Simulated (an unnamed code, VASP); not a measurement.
# Cd2Sn: VASP beside the unnamed code

```
CELL_PARAMETERS angstrom
1.69065 0.97610 7.61918
-1.69065 0.97610 7.61918
0.00000 -1.95219 7.61918
ATOMIC_POSITIONS crystal
Cd 0.78095 0.78095 0.78095
Cd 0.21905 0.21905 0.21905
Sn 0.00000 0.00000 0.00000
```

Alike in both runs: functional PBE; k mesh 12 × 12 × 12; occupations gaussian, width 0.1 eV; no spin polarisation.

The unnamed code relaxed the structure, and its values are those at the end. VASP's run is a single point on that final structure, the one shown.

```csv
,VASP,unnamed code
version,VASP 6.6.1,unnamed code
potentials or method,"VASP PAW PBE potentials, release 64 (Cd, Sn_d)","scalar-relativistic, plane waves, PAW"
plane-wave cutoff (eV),520,420
valence electrons in the cell,38,54
```

|  | VASP | unnamed code | unnamed code less VASP |
| --- | --- | --- | --- |
| gap on the k mesh at the Fermi level (eV) | none | none | - |
| pressure (GPa) | 0.1 | 0.0 | -0.11 |
| rms of the force components (eV/Å) | 0.004 | 0.001 | -0.0037 |

A gap of «none» marks a metal or a gap that the smearing closes. VASP's potentials hold 38 valence electrons a cell and the unnamed code's 54, so a difference there can come from the potentials and not from the codes.

Cost of the runs:

|  | VASP | unnamed code |
| --- | --- | --- |
| wall time | not given | 5.2 min |
| run on | 1 core | 1 thread |
| processor | virtual AMD Turin | Arm Neoverse V1 |
| launch command | `mpirun -np 1 vasp_std > vasp.out` | `dft run input.yaml --threads 1 --pin off --max-ram 2560MiB --backend cpu --events-out ev --progress --plain --runs-dir out` |

Each time is that of a single run on a shared host, so it is rough. The unnamed code's time covers its whole relaxation, of 13 steps. The unnamed code was a development build. These times show the scale of the cost.
